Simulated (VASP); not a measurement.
# ThAs: single point with LDA

ThAs:

```
Th As
1.0
     0.00000    2.98600    2.98600
     2.98600    0.00000    2.98600
     2.98600    2.98600    0.00000
Th As
1 1
Direct
  0.00000 0.00000 0.00000
  0.50000 0.50000 0.50000
```

| Item | Value |
| --- | --- |
| Program | VASP 6.6.1 |
| Task | single point |
| Functional | LDA |
| Potentials or basis | VASP PAW LDA potentials, release 64 (Th, As) |
| Cutoff | 500 eV |
| k mesh | 7 × 7 × 7 |
| Occupations | methfessel-paxton, width 0.1 eV |
| Spin | no spin polarisation |

```
Pressure               : -2.8 GPa
Band gap on the k mesh : zero (an odd number of electrons rules out a gap without spin polarisation)
```

Levels at points of the mesh, in eV from the Fermi level:
| k point | band 5 | band 6 | band 7 | band 8 | band 9 | band 10 | band 11 | band 12 |
| --- | --- | --- | --- | --- | --- | --- | --- | --- |
| (0.00, 0.00, 0.00) | -11.67 | -1.61 | -1.61 | -1.61 | 0.07 | 0.07 | 0.07 | 0.99 |

Run time: 24 s on 1 thread of Intel Xeon 8259CL, with other jobs on the host, peak memory 0.17 GiB.

Caveat: spin-orbit coupling is left out, which moves the levels of the heavy elements; an odd number of electrons without spin polarisation forces a metal; a magnetic or distorted state may lie lower.
